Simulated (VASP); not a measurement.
# Re (Pm-3m) in VASP: single point with r2SCAN

Aim: the single point of Re with r2SCAN.

Everything below comes from runs of VASP 6.6.1. Logs are shortened: lines on timing, memory, paths and dates and some standing lists are left out, and cuts for length are marked.

## (1) The cell of the first run

The structure is cubic, space group Pm-3m (No. 221). The conventional cell has a = 2.580 Å, b = 2.580 Å, c = 2.580 Å, α = 90.00°, β = 90.00°, γ = 90.00°. Within 3.4 Å of Re (site symmetry m-3m) lie 6 Re at 2.58 Å.

This isn't the form of Re at room conditions, which is hcp.

## (2) Single point, r2SCAN

Contents of POSCAR:

```
Re
1.0
    2.5803325610      0.0000000000      0.0000000000
    0.0000000000      2.5803325610      0.0000000000
    0.0000000000      0.0000000000      2.5803325610
Re
1
Direct
    0.0000000000      0.0000000000      0.0000000000
```

Contents of INCAR.step1:

```
PREC     = Accurate       # precision mode
ENCUT    = 660            # plane-wave cutoff, eV
ISMEAR   = -1             # smearing method
SIGMA    = 0.08           # smearing width, eV
LREAL    = F              # projectors in reciprocal space
LASPH    = T              # aspherical terms in the spheres
NELM     = 120            # most SCF steps
NBANDS   = 10             # bands
GGA      = PE             # functional
ALGO     = Normal         # electronic algorithm
EDIFF    = 1E-5           # SCF threshold, eV
LWAVE    = T              # write WAVECAR
LCHARG   = F              # write CHGCAR
GGA_COMPAT= F
```

Contents of INCAR.step2:

```
PREC     = Accurate       # precision mode
ENCUT    = 660            # plane-wave cutoff, eV
EDIFF    = 1E-6           # SCF threshold, eV
ISMEAR   = -1             # smearing method
SIGMA    = 0.08           # smearing width, eV
LREAL    = F              # projectors in reciprocal space
LASPH    = T              # aspherical terms in the spheres
NELM     = 120            # most SCF steps
ALGO     = Normal         # electronic algorithm
ISIF     = 2              # what is computed and relaxed
LWAVE    = F              # write WAVECAR
LCHARG   = F              # write CHGCAR
METAGGA  = R2SCAN         # meta-GGA
LMIXTAU  = T            
NBANDS   = 10             # bands
ISTART   = 1            
GGA_COMPAT= F
```

Contents of KPOINTS:

```
Automatic mesh
0
Gamma
  12 12 12
```

Potentials or basis: VASP PAW PBE potentials, release 64 (Re).

On the command line:

```
$ cat potpaw_PBE.64/Re/POTCAR > POTCAR
$ cp INCAR.step1 INCAR
$ mpirun -np 1 vasp_std > vasp.out
$ cp INCAR.step2 INCAR
$ mpirun -np 1 vasp_std > vasp.out
```

OUTCAR:

```text
PREC = Accurate
   ENCUT = 660
   EDIFF = 1E-6
   ISMEAR = -1
   LREAL = F
   LASPH = T
   NELM = 120
   ISIF = 2
   METAGGA = R2SCAN
   ISTART = 1

 ion  position               nearest neighbor table
   1  0.000  0.000  0.000-

  LATTYP: Found a simple cubic cell.
 ALAT       =     2.5803325610

  Lattice vectors:

 A1 = (   2.5803325610,   0.0000000000,   0.0000000000)
 A2 = (   0.0000000000,   2.5803325610,   0.0000000000)
 A3 = (   0.0000000000,   0.0000000000,   2.5803325610)

Analysis of symmetry for initial positions (statically):
=====================================================================
 Subroutine PRICEL returns:
 Original cell was already a primitive cell.

 Routine SETGRP: Setting up the symmetry group for a
 simple cubic supercell.

 Subroutine GETGRP returns: Found 48 space group operations
 (whereof 48 operations were pure point group operations)
 out of a pool of 48 trial point group operations.

The static configuration has the point symmetry O_h .

Analysis of symmetry for dynamics (positions and initial velocities):
=====================================================================
 Subroutine PRICEL returns:
 Original cell was already a primitive cell.

 Routine SETGRP: Setting up the symmetry group for a
 simple cubic supercell.

 Subroutine GETGRP returns: Found 48 space group operations
 (whereof 48 operations were pure point group operations)
 out of a pool of 48 trial point group operations.

The dynamic configuration has the point symmetry O_h .

 Subroutine INISYM returns: Found 48 space group operations
 (whereof 48 operations are pure point group operations),
 and found     1 'primitive' translations

----------------------------------------------------------------------------------------

                                     Primitive cell

  volume of cell :      17.1802

  direct lattice vectors                    reciprocal lattice vectors
     2.580332561  0.000000000  0.000000000     0.387546945  0.000000000  0.000000000
     0.000000000  2.580332561  0.000000000     0.000000000  0.387546945  0.000000000
     0.000000000  0.000000000  2.580332561     0.000000000  0.000000000  0.387546945

  length of vectors
     2.580332561  2.580332561  2.580332561     0.387546945  0.387546945  0.387546945

  position of ions in fractional coordinates (direct lattice)
     0.000000000  0.000000000  0.000000000

[... 73 lines left out ...]
   ENCUT  =  660.0 eV  48.51 Ry    6.96 a.u.   5.41  5.41  5.41*2*pi/ulx,y,z
   NELM   =    120;   NELMIN=  2; NELMDL=  0     # of ELM steps
   EDIFF  = 0.1E-05   stopping-criterion for ELM
   LREAL  =      F    real-space projection
   EDIFFG = 0.1E-04   stopping-criterion for IOM
   NSW    =      0    number of steps for IOM
   IBRION =     -1    ionic relax: 0-MD 1-quasi-New 2-CG
   NFREE  =      0    steps in history (QN), initial steepest desc. (CG)
   ISIF   =      2    stress and relaxation
   ISYM   =      2    0-nonsym 1-usesym 2-fastsym
   POTIM  = 0.5000    time-step for ionic-motion
   TEBEG  =    0.0;   TEEND  =   0.0 temperature during run
   PSTRESS=    0.0 pullay stress
   NELECT =       7.0000    total number of electrons
   NUPDOWN=      -1.0000    fix difference up-down
   EMIN   =  10.00;   EMAX   =-10.00  energy-range for DOS
   EFERMI =   0.00;   METHOD = LEGACY
   ISMEAR =    -1;   SIGMA  =   0.08  broadening in eV -4-tet -1-fermi 0-gaus
   EFERMI_NEDOS =   21; number of points for ismear=-14 and -15
   IALGO  =     38    algorithm
   IMIX   =      4    mixing-type and parameters
     AMIX     =   0.40;   BMIX     =  1.00
     AMIX_MAG =   1.60;   BMIX_MAG =  1.00
  volume/ion in A,a.u.               =      17.18       115.94
  Fermi-wavevector in a.u.,A,eV,Ry     =   1.213664  2.293493 20.041116  1.472980
  Thomas-Fermi vector in A             =   2.349109
   LORBIT       =      0    0 simple, 1 ext, 2 COOP (PROOUT), +10 PAW based schemes
   METAGGA = R2SCAN    functional components
   LHFCALC =     F    Hartree Fock is set to
   AEXX    =    0.0000 exact exchange contribution
   IVDW    =     0    specifies the selected vdW correction
   LEPSILON=     F    determine dielectric tensor
   LRPA    =     F    only Hartree local field effects (RPA)
 non-spin polarized calculation
  energy-cutoff  :      660.00
  volume of cell :       17.18
 maximum number of plane-waves:       691
 NGX is ok and might be reduce to    24
   NGX = 11   NGY = 11   NGZ = 11

 number of electron       7.0000001 magnetization

 Free energy of the ion-electron system (eV)
  ---------------------------------------------------
  ext. energy  EPLUGINS =         0.00000000
  ---------------------------------------------------
  free energy    TOTEN  =       -51.04651637 eV

  energy without entropy =      -51.02103087  energy(sigma->0) =      -51.03377362

 E-fermi :   6.4863     XC(G=0): -13.7556

 val. band max:        6.4764178402   @ k =   0.4167   0.3333   0.0833
 cond. band min:       6.4877561868   @ k =   0.4167   0.4167   0.0833
 fundamental gap:      0.0113383467
 Fermi energy:         6.4863473273

 k-point     1 :       0.0000    0.0000    0.0000
  band No.  band energies     occupation
      1      -3.0859      2.00000
      2       0.8072      2.00000
      3       0.8072      2.00000
      4      10.1441      0.00000
      5      10.1441      0.00000
      6      10.1441      0.00000
      7      22.6585      0.00000
      8      22.6585      0.00000
      9      22.6585      0.00000
     10      29.1439      0.00000
[... 287 lines left out ...]
 k-point    24 :       0.4167    0.3333    0.0000
  band No.  band energies     occupation
      1       0.9295      2.00000
      2       1.9580      2.00000
      3       7.0162      0.00266
      4       7.1651      0.00041
      5       7.8350      0.00000
      6       9.2497      0.00000
      7      15.3611      0.00000
      8      21.1223      0.00000
      9      24.2776      0.00000
     10      28.5444      0.00000

 [... further k-points ...]
[... 5 lines left out ...]
  --------------------------------------------------------------------------------------
  -------------------------------------------------------------------------------------
  Total       -0.6056534     -0.6056534     -0.6056534      0.0000000      0.0000000     -0.0000000
  in kB      -56.4816917    -56.4816917    -56.4816917      0.0000000      0.0000000     -0.0000000
  external PRESSURE =     -56.4816917 kB  Pullay stress =       0.0000000 kB

 VOLUME and BASIS-vectors are now :
 -----------------------------------------------------------------------------
  energy-cutoff  :      660.00
  volume of cell :       17.18
      direct lattice vectors                 reciprocal lattice vectors
     2.580332561  0.000000000  0.000000000     0.387546945  0.000000000  0.000000000
     0.000000000  2.580332561  0.000000000     0.000000000  0.387546945  0.000000000
     0.000000000  0.000000000  2.580332561     0.000000000  0.000000000  0.387546945

 POSITION                                       TOTAL-FORCE (eV/Angst)
 -----------------------------------------------------------------------------------
      0.00000      0.00000      0.00000         0.000000      0.000000      0.000000
 -----------------------------------------------------------------------------------
    total drift:                                0.000000      0.000000      0.000000

  FREE ENERGIE OF THE ION-ELECTRON SYSTEM (eV)
  ---------------------------------------------------
  free  energy   TOTEN  =       -51.0465163650 eV

  energy  without entropy=      -51.0210308689  energy(sigma->0) =      -51.03377362
```

Wall time 40 s (1 thread of Intel Xeon 8481C, shared host); peak memory 0.16 GiB.

Results:

```
Free energy            : -51.0465 eV
Pressure               : -5.6 GPa
Band gap on the k mesh : zero (an odd number of electrons rules out a gap without spin polarisation)
```

Caveat: the cell stands under tension; the PAW data sets were made with another functional, which shifts forces and pressure a little; spin-orbit coupling is left out, which moves the levels of the heavy elements.
